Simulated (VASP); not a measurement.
# CdBiO4 (F-43m) in VASP: further runs, part 2 of 2

VASP 6.6.1. Earlier steps stand in the parts before.

## Step 4: Single point, PBE

INCAR

```
SYSTEM = CdBiO4
PREC = Accurate ; ENCUT = 520
EDIFF = 1E-6 ; ISMEAR = 0
SIGMA = 0.1 ; LREAL = .FALSE.
LASPH = .TRUE. ; NELM = 100
ALGO = Normal ; ISIF = 2
LWAVE = .FALSE. ; LCHARG = .FALSE.
GGA = PE ; NBANDS = 34
```

KPOINTS

```
regular mesh
0
G
  10 10 10
  0 0 0
```

POSCAR

```
CdBiO4
1.0
    0.0000000000      3.3577199548      3.3577199548
    3.3577199548      0.0000000000      3.3577199548
    3.3577199548      3.3577199548      0.0000000000
Cd Bi O
1 1 4
Direct
    0.0000000000      0.0000000000      0.0000000000
    0.7500000000      0.7500000000      0.7500000000
    0.3739774787      0.3739774787      0.3739774787
    0.3739774787      0.8780675640      0.3739774787
    0.8780675640      0.3739774787      0.3739774787
    0.3739774787      0.3739774787      0.8780675640
```

Potentials or basis: VASP PAW PBE potentials, release 64 (Cd, Bi_d, O).

Started as:

```
> cat potpaw_PBE.64/Cd/POTCAR potpaw_PBE.64/Bi_d/POTCAR potpaw_PBE.64/O/POTCAR > POTCAR
> mpirun -np 1 vasp_std > vasp.out
```

OUTCAR:

```text
SYSTEM = CdBiO4
   PREC = Accurate
   ENCUT = 520
   EDIFF = 1E-6
   ISMEAR = 0
   LREAL = .FALSE.
   LASPH = .TRUE.
   NELM = 100
   ISIF = 2
   GGA = PE

 ion  position               nearest neighbor table
   1  0.000  0.000  0.000-   4 2.78   5 2.78   5 2.78   6 2.78   4 2.78   6 2.78   3 2.78   3 2.78
                             3 2.78   4 2.78   5 2.78   6 2.78   2 2.91   2 2.91   2 2.91   2 2.91
   2  0.750  0.750  0.750-   6 2.79   5 2.79   4 2.79   3 2.79   3 2.79   3 2.79   6 2.79   4 2.79
                             5 2.79   4 2.79   5 2.79   6 2.79   1 2.91   1 2.91   1 2.91   1 2.91
   3  0.374  0.374  0.374-   1 2.78   1 2.78   1 2.78   2 2.79   2 2.79   2 2.79
   4  0.374  0.878  0.374-   1 2.78   1 2.78   1 2.78   2 2.79   2 2.79   2 2.79
   5  0.878  0.374  0.374-   1 2.78   1 2.78   1 2.78   2 2.79   2 2.79   2 2.79
   6  0.374  0.374  0.878-   1 2.78   1 2.78   1 2.78   2 2.79   2 2.79   2 2.79

  LATTYP: Found a face centered cubic cell.
 ALAT       =     6.7154399096

  Lattice vectors:

 A1 = (   0.0000000000,   3.3577199548,   3.3577199548)
 A2 = (   3.3577199548,   0.0000000000,   3.3577199548)
 A3 = (   3.3577199548,   3.3577199548,   0.0000000000)

[... 179 lines left out ...]

  energy without entropy =      -20.05430268  energy(sigma->0) =      -20.06461530

 E-fermi :   5.0379     XC(G=0): -11.6465

 val. band max:        5.0355694877   @ k =  -0.2000   0.1000   0.0000
 cond. band min:       5.0525358654   @ k =   0.4000   0.2000   0.0000
 fundamental gap:      0.0169663777
 Fermi energy:         5.0378560284

 k-point     1 :       0.0000    0.0000    0.0000
  band No.  band energies     occupation
      1     -18.3618      2.00000
      2     -18.3618      2.00000
      3     -18.3618      2.00000
      4     -18.3156      2.00000
      5     -18.3156      2.00000
      6     -13.9535      2.00000
[... 877 lines left out ...]
     33      13.7959      0.00000
     34      13.9519      0.00000

 [... further k-points ...]
[... 5 lines left out ...]
  --------------------------------------------------------------------------------------
  -------------------------------------------------------------------------------------
  Total        0.0764628      0.0764628      0.0764628      0.0000000      0.0000000      0.0000000
  in kB        1.6180707      1.6180707      1.6180707      0.0000000      0.0000000      0.0000000
  external PRESSURE =       1.6180707 kB  Pullay stress =       0.0000000 kB

 VOLUME and BASIS-vectors are now :
 -----------------------------------------------------------------------------
  energy-cutoff  :      520.00
  volume of cell :       75.71
      direct lattice vectors                 reciprocal lattice vectors
     0.000000000  3.357719955  3.357719955    -0.148910572  0.148910572  0.148910572
     3.357719955  0.000000000  3.357719955     0.148910572 -0.148910572  0.148910572
     3.357719955  3.357719955  0.000000000     0.148910572  0.148910572 -0.148910572

 POSITION                                       TOTAL-FORCE (eV/Angst)
 -----------------------------------------------------------------------------------
      0.00000      0.00000      0.00000         0.000000     -0.000000      0.000000
      5.03658      5.03658      5.03658         0.000000     -0.000000      0.000000
      2.51142      2.51142      2.51142        -0.004639     -0.004639     -0.004639
      4.20402      2.51142      4.20402         0.004639     -0.004639      0.004639
      2.51142      4.20402      4.20402        -0.004639      0.004639      0.004639
      4.20402      4.20402      2.51142         0.004639      0.004639     -0.004639
 -----------------------------------------------------------------------------------
    total drift:                               -0.000000     -0.000000      0.000000

  FREE ENERGIE OF THE ION-ELECTRON SYSTEM (eV)
  ---------------------------------------------------
  free  energy   TOTEN  =       -20.0749279193 eV

  energy  without entropy=      -20.0543026810  energy(sigma->0) =      -20.06461530
```

OSZICAR:

```text
N       E                     dE             d eps       ncg     rms          rms(c)
DAV:   1     0.560768405550E+03    0.56077E+03   -0.26656E+04  3228   0.175E+03
DAV:   2     0.346191647347E+02   -0.52615E+03   -0.49828E+03  3530   0.475E+02
DAV:   3    -0.233339920530E+02   -0.57953E+02   -0.55560E+02  3540   0.159E+02
DAV:   4    -0.254211634284E+02   -0.20872E+01   -0.20549E+01  3456   0.310E+01
DAV:   5    -0.254723266885E+02   -0.51163E-01   -0.51136E-01  3926   0.507E+00    0.121E+01
DAV:   6    -0.206958161360E+02    0.47765E+01   -0.28061E+01  4888   0.472E+01    0.101E+01
DAV:   7    -0.201571523263E+02    0.53866E+00   -0.27845E+00  3276   0.109E+01    0.364E+00
DAV:   8    -0.200782026601E+02    0.78950E-01   -0.45296E-01  3198   0.407E+00    0.865E-01
DAV:   9    -0.200748570222E+02    0.33456E-02   -0.19593E-02  3998   0.830E-01    0.275E-01
DAV:  10    -0.200748953563E+02   -0.38334E-04   -0.29670E-03  3514   0.416E-01    0.116E-01
DAV:  11    -0.200749419959E+02   -0.46640E-04   -0.85728E-04  3294   0.173E-01    0.360E-02
DAV:  12    -0.200749353082E+02    0.66876E-05   -0.18914E-04  3284   0.926E-02    0.283E-02
DAV:  13    -0.200749281661E+02    0.71421E-05   -0.31061E-05  3556   0.343E-02    0.530E-03
DAV:  14    -0.200749279193E+02    0.24682E-06   -0.21639E-06  2744   0.951E-03
   1 F= -.20074928E+02 E0= -.20064615E+02  d E =-.206252E-01
```

Wall time 82 s (1 thread of Intel Xeon 8481C, shared host); peak memory 0.27 GiB.

Results:

| Property | Result |
| --- | --- |
| Free energy | -20.0749 eV |
| Pressure | 0.2 GPa |
| Largest force | 0.008 eV/Å |
| Band gap on the k mesh | zero (an odd number of electrons rules out a gap without spin polarisation) |

Forces in eV/Å, atoms in the order of the input:
```
Cd   0.000  0.000  0.000
Bi   0.000  0.000  0.000
O   -0.005 -0.005 -0.005
O    0.005 -0.005  0.005
O   -0.005  0.005  0.005
O    0.005  0.005 -0.005
```

Levels at points of the mesh, in eV from the Fermi level:
```tsv
k point	band 21	band 22	band 23	band 24	band 25	band 26	band 27	band 28	band 29	band 30
(0.00, 0.00, 0.00)	-2.86	-0.17	-0.17	-0.17	0.48	0.48	0.48	1.17	1.17	1.17
(0.50, 0.00, 0.00)	-2.46	-1.77	-1.77	-1.61	-0.19	-0.14	0.54	0.54	2.84	2.84
(0.50, 0.50, 0.00)	-1.86	-1.68	-1.68	-1.57	-1.56	0.43	0.43	0.98	2.78	2.78
```

Caveat: spin-orbit coupling is left out, which moves the levels of the heavy elements; an odd number of electrons without spin polarisation forces a metal; a magnetic or distorted state may lie lower.

## Step 5: The runs side by side

| cell | k mesh | gap on the mesh (eV) | pressure (GPa) |
| --- | --- | --- | --- |
| a = 4.749 Å, angles 60.0°, 6 atoms, atomic positions A | 4 × 4 × 4 | none | 0.2 |
| a = 5.220 Å, angles 60.0°, 6 atoms, atomic positions B | 4 × 4 × 4 | none | -16.0 |
| a = 4.749 Å, angles 60.0°, 6 atoms, atomic positions C | 10 × 10 × 10 | none | 0.2 |

Alike in all rows: task single point; level PBE; potentials or basis VASP PAW PBE potentials, release 64 (Cd, Bi_d, O); no spin polarisation; cutoff (eV) 520; smearing gaussian 0.1 eV.

Caveats: some runs use coarse meshes; spin-orbit coupling is left out, which moves the levels of the heavy elements; an odd number of electrons without spin polarisation forces a metal; a magnetic or distorted state may lie lower.

Absolute energies hang on the potentials; compare differences alone.

The gap in the log of VASP goes by the Fermi energy; the results here count the filled bands.